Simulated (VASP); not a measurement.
# MgSe (Imm2) in VASP: further runs, part 2 of 2

VASP 6.6.1. Earlier steps stand in the parts before.

## (4) Single point, PBEsol

File INCAR:

```
SYSTEM = MgSe
ALGO     = Normal         ! electronic algorithm
EDIFF    = 1E-6           ! SCF threshold, eV
ENCUT    = 600            ! plane-wave cutoff, eV
GGA      = PS             ! functional
GGA_COMPAT= .FALSE.      
ISIF     = 2              ! what is computed and relaxed
ISMEAR   = 0              ! smearing method
LASPH    = .TRUE.         ! aspherical terms in the spheres
LCHARG   = .FALSE.        ! write CHGCAR
LREAL    = .FALSE.        ! projectors in reciprocal space
LWAVE    = .FALSE.        ! write WAVECAR
NBANDS   = 11             ! bands
NELM     = 120            ! most SCF steps
PREC     = Accurate       ! precision mode
SIGMA    = 0.01           ! smearing width, eV
```

File KPOINTS:

```
k-points
0
G
  6 6 6
  0 0 0
```

File POSCAR:

```
MgSe
1.0
    0.0144211665      2.9837954482      2.9464039608
    2.9837954482      0.0144211665      2.9464039608
    2.9982166146      2.9982166146     -0.0000000001
Mg Se
1 1
Direct
    0.0009878304      0.0009878304     -0.0009878304
    0.2490121696      0.2490121696      0.2509878304
```

Potentials or basis: VASP PAW PBE potentials, release 64 (Mg, Se).

Run with:

```
> cat potpaw_PBE.64/Mg/POTCAR potpaw_PBE.64/Se/POTCAR > POTCAR
> mpirun -np 1 vasp_std > vasp.out
```

OUTCAR:

```text
SYSTEM = MgSe
   EDIFF = 1E-6
   ENCUT = 600
   GGA = PS
   ISIF = 2
   ISMEAR = 0
   LASPH = .TRUE.
   LREAL = .FALSE.
   NELM = 120
   PREC = Accurate

 ion  position               nearest neighbor table
   1  0.001  0.001  0.999-   2 2.57   2 2.57   2 2.58   2 2.58
   2  0.249  0.249  0.251-   1 2.57   1 2.57   1 2.58   1 2.58

  LATTYP: Found a body centered orthorhombic cell.
 ALAT       =     4.1993293809
 B/A-ratio  =     1.0097132696
 C/A-ratio  =     1.4032735675

  Lattice vectors:

 A1 = (   2.9837954481,   0.0144211664,  -2.9464039609)
 A2 = (  -2.9837954482,  -0.0144211665,  -2.9464039608)
 A3 = (   0.0144211665,   2.9837954482,   2.9464039608)

Analysis of symmetry for initial positions (statically):
=====================================================================
 Subroutine PRICEL returns:
 Original cell was already a primitive cell.

 Routine SETGRP: Setting up the symmetry group for a
 body centered orthorhombic supercell.

 Subroutine GETGRP returns: Found  4 space group operations
 (whereof  4 operations were pure point group operations)
 out of a pool of  8 trial point group operations.

The static configuration has the point symmetry C_2v.

Analysis of symmetry for dynamics (positions and initial velocities):
=====================================================================
 Subroutine PRICEL returns:
 Original cell was already a primitive cell.

 Routine SETGRP: Setting up the symmetry group for a
 body centered orthorhombic supercell.

 Subroutine GETGRP returns: Found  4 space group operations
 (whereof  4 operations were pure point group operations)
 out of a pool of  8 trial point group operations.

The dynamic configuration has the point symmetry C_2v.

 Subroutine INISYM returns: Found  4 space group operations
 (whereof  4 operations are pure point group operations),
 and found     1 'primitive' translations

----------------------------------------------------------------------------------------

                                     Primitive cell

  volume of cell :      52.4627

  direct lattice vectors                    reciprocal lattice vectors
     0.014421167  2.983795448  2.946403961    -0.168385644  0.168385644  0.169698387
     2.983795448  0.014421167  2.946403961     0.168385644 -0.168385644  0.169698387
     2.998216615  2.998216615 -0.000000000     0.166765803  0.166765803 -0.169698387

  length of vectors
     4.193392367  4.193392367  4.240118599     0.292412367  0.292412367  0.290549838

  position of ions in fractional coordinates (direct lattice)
     0.000987830  0.000987830  0.999012170
     0.249012170  0.249012170  0.250987830

  ion indices of the primitive-cell ions
   primitive index   ion index
                 1           1
                 2           2

----------------------------------------------------------------------------------------

 KPOINTS: k-points

Automatic generation of k-mesh.
 Grid dimensions read from file:
 generate k-points for:    6    6    6

 Generating k-lattice:

  Cartesian coordinates                     Fractional coordinates (reciprocal lattice)
    -0.028064274  0.028064274  0.028283065     0.166666667 -0.000000000  0.000000000
     0.028064274 -0.028064274  0.028283065    -0.000000000  0.166666667  0.000000000
     0.027794300  0.027794300 -0.028283065     0.000000000  0.000000000  0.166666667

  Length of vectors
     0.048735395  0.048735395  0.048424973

  Shift w.r.t. Gamma in fractional coordinates (k-lattice)
     0.000000000  0.000000000  0.000000000

 Subroutine IBZKPT returns following result:
 ===========================================

 Found     46 irreducible k-points:

 Following reciprocal coordinates:
            Coordinates               Weight
  0.000000  0.000000  0.000000      1.000000
  0.166667  0.000000  0.000000      4.000000
  0.333333  0.000000 -0.000000      4.000000
  0.500000 -0.000000 -0.000000      2.000000
  0.166667  0.166667 -0.000000      2.000000
  0.333333  0.166667  0.000000      4.000000
[... 16 lines left out ...]
 -0.166667  0.333333  0.166667      4.000000
  0.500000  0.500000  0.166667      4.000000
 [... further k-points ...]
   k-points           NKPTS =     46   k-points in BZ     NKDIM =     46   number of bands    NBANDS=     11
   number of dos      NEDOS =    301   number of ions     NIONS =      2
   total plane-waves  NPLWV =  46656
   dimension x,y,z NGX =    36 NGY =   36 NGZ =   36
   dimension x,y,z NGXF=    72 NGYF=   72 NGZF=   72
   ions per type =               1   1
   NGX,Y,Z   is equivalent  to a cutoff of  14.27, 14.27, 14.11 a.u.
   NGXF,Y,Z  is equivalent  to a cutoff of  28.54, 28.54, 28.23 a.u.
 SYSTEM =  MgSe
   PREC   = accura    normal or accurate (medium, high low for compatibility)
   ISTART =      0    job   : 0-new  1-cont  2-samecut
   ICHARG =      2    charge: 1-file 2-atom 10-const
   ISPIN  =      1    spin polarized calculation?
   LNONCOLLINEAR =      F non collinear calculations
   LSORBIT =      F    spin-orbit coupling
   LASPH  =      T    aspherical Exc in radial PAW
   ENCUT  =  600.0 eV  44.10 Ry    6.64 a.u.   8.38  8.38  8.47*2*pi/ulx,y,z
   NELM   =    120;   NELMIN=  2; NELMDL= -5     # of ELM steps
   EDIFF  = 0.1E-05   stopping-criterion for ELM
   LREAL  =      F    real-space projection
[... 7 lines left out ...]
   TEBEG  =    0.0;   TEEND  =   0.0 temperature during run
   PSTRESS=    0.0 pullay stress
   NELECT =       8.0000    total number of electrons
   NUPDOWN=      -1.0000    fix difference up-down
   EMIN   =  10.00;   EMAX   =-10.00  energy-range for DOS
   EFERMI =   0.00;   METHOD = LEGACY
   ISMEAR =     0;   SIGMA  =   0.01  broadening in eV -4-tet -1-fermi 0-gaus
   EFERMI_NEDOS =   21; number of points for ismear=-14 and -15
   IALGO  =     38    algorithm
   IMIX   =      4    mixing-type and parameters
     AMIX     =   0.40;   BMIX     =  1.00
     AMIX_MAG =   1.60;   BMIX_MAG =  1.00
  volume/ion in A,a.u.               =      26.23       177.02
  Fermi-wavevector in a.u.,A,eV,Ry     =   0.874624  1.652800 10.408011  0.764967
  Thomas-Fermi vector in A             =   1.994181
   LORBIT       =      0    0 simple, 1 ext, 2 COOP (PROOUT), +10 PAW based schemes
   GGA     = PS    functional components
   LHFCALC =     F    Hartree Fock is set to
   AEXX    =    0.0000 exact exchange contribution
   IVDW    =     0    specifies the selected vdW correction
   LEPSILON=     F    determine dielectric tensor
   LRPA    =     F    only Hartree local field effects (RPA)
 non-spin polarized calculation
 Gauss-broadening in eV      SIGMA  =   0.01
  energy-cutoff  :      600.00
  volume of cell :       52.46
 maximum number of plane-waves:      1787
 NGX is ok and might be reduce to    36
   NGX = 17   NGY = 17   NGZ = 17

 number of electron       8.0000000 magnetization

 Free energy of the ion-electron system (eV)
  ---------------------------------------------------
  ext. energy  EPLUGINS =         0.00000000
  ---------------------------------------------------
  free energy    TOTEN  =        -8.00426412 eV

  energy without entropy =       -8.00426412  energy(sigma->0) =       -8.00426412

 E-fermi :   0.7285     XC(G=0):  -8.3622

 val. band max:        0.6169862096   @ k =   0.0000   0.0000   0.0000
 cond. band min:       3.1030965287   @ k =   0.0000   0.0000   0.0000
 fundamental gap:      2.4861103192
 Fermi energy:         0.7285262310

 k-point     1 :       0.0000    0.0000    0.0000
  band No.  band energies     occupation
      1     -11.0360      2.00000
      2       0.5549      2.00000
      3       0.6133      2.00000
      4       0.6170      2.00000
      5       3.1031      0.00000
      6       7.5960      0.00000
      7       7.6622      0.00000
      8       7.7136      0.00000
      9      10.7411      0.00000
     10      10.9485      0.00000
     11      12.1458      0.00000
[... 309 lines left out ...]
 k-point    24 :       0.5000    0.5000    0.1667
  band No.  band energies     occupation
      1     -10.3306      2.00000
      2      -2.1569      2.00000
      3      -0.9224      2.00000
      4      -0.3644      2.00000
      5       4.5578      0.00000
      6       6.1188      0.00000
      7       9.3195      0.00000
      8      10.1722      0.00000
      9      11.4101      0.00000
     10      13.4756      0.00000
     11      14.3787      0.00000

 [... further k-points ...]

------------------------ aborting loop because EDIFF is reached ----------------------------------------

  FORCE on cell =-STRESS in cart. coord.  units (eV):
  Direction    XX          YY          ZZ          XY          YZ          ZX
  --------------------------------------------------------------------------------------
  -------------------------------------------------------------------------------------
  Total       -0.0658602     -0.0658602      0.0002933     -0.0682847      0.0000000      0.0000000
  in kB       -2.0113314     -2.0113314      0.0089570     -2.0853739      0.0000000      0.0000000
  external PRESSURE =      -1.3379019 kB  Pullay stress =       0.0000000 kB

 VOLUME and BASIS-vectors are now :
 -----------------------------------------------------------------------------
  energy-cutoff  :      600.00
  volume of cell :       52.46
      direct lattice vectors                 reciprocal lattice vectors
     0.014421167  2.983795448  2.946403961    -0.168385644  0.168385644  0.169698387
     2.983795448  0.014421167  2.946403961     0.168385644 -0.168385644  0.169698387
     2.998216615  2.998216615 -0.000000000     0.166765803  0.166765803 -0.169698387

 POSITION                                       TOTAL-FORCE (eV/Angst)
 -----------------------------------------------------------------------------------
      2.99822      2.99822      0.00582        -0.000000     -0.000000     -0.001608
      1.49911      1.49911      1.46738         0.000000      0.000000      0.001608
 -----------------------------------------------------------------------------------
    total drift:                                0.000000      0.000000      0.000070

  FREE ENERGIE OF THE ION-ELECTRON SYSTEM (eV)
  ---------------------------------------------------
  free  energy   TOTEN  =        -8.0042641200 eV

  energy  without entropy=       -8.0042641200  energy(sigma->0) =       -8.00426412
```

Run time: 15 s. Hardware: 1 thread of Intel Xeon 6975P-C (Granite Rapids), shared host; peak memory 0.22 GiB.

What came out:

- Free energy: -8.0043 eV
- Pressure: -0.1 GPa
- Band gap on the k mesh: 2.49 eV

Levels at points of the mesh, in eV from the valence-band top:
```
           k point  band 1  band 2  band 3  band 4  band 5  band 6  band 7  band 8
(0.00, 0.00, 0.00)  -11.65   -0.06    0.00    0.00    2.49    6.98    7.05    7.10
(0.50, 0.00, 0.00)  -11.08   -3.27   -0.45   -0.36    4.09    6.73    6.89    7.99
(0.50, 0.50, 0.00)  -10.89   -2.95   -1.23   -1.14    3.25    4.73   10.67   11.12
(0.00, 0.00, 0.50)  -11.09   -3.28   -0.39   -0.36    4.13    6.83    6.90    8.00
(0.50, 0.00, 0.50)  -10.91   -3.01   -1.13   -1.12    3.27    4.82   10.53   11.06
```

Caveat: the PAW data sets were made with another functional, which shifts forces and pressure a little.

## (5) The runs side by side

| cell | smearing | gap on the mesh (eV) | pressure (GPa) |
| --- | --- | --- | --- |
| a = 4.194, b = 4.194, c = 4.240 Å, angles 59.6, 59.6, 60.0°, 2 atoms | gaussian 0.02 eV | 2.49 | -0.1 |
| a = 4.193, b = 4.193, c = 4.240 Å, angles 59.6, 59.6, 60.1°, 2 atoms | gaussian 0.02 eV | 2.49 | -0.1 |
| a = 4.193, b = 4.193, c = 4.240 Å, angles 59.6, 59.6, 60.1°, 2 atoms | gaussian 0.01 eV | 2.49 | -0.1 |

Alike in all rows: task single point; level PBEsol; potentials or basis VASP PAW PBE potentials, release 64 (Mg, Se); no spin polarisation; k mesh 6 × 6 × 6; cutoff (eV) 600.

Caveats: the PAW data sets were made with another functional, which shifts forces and pressure a little.

Absolute energies hang on the potentials; compare differences alone.
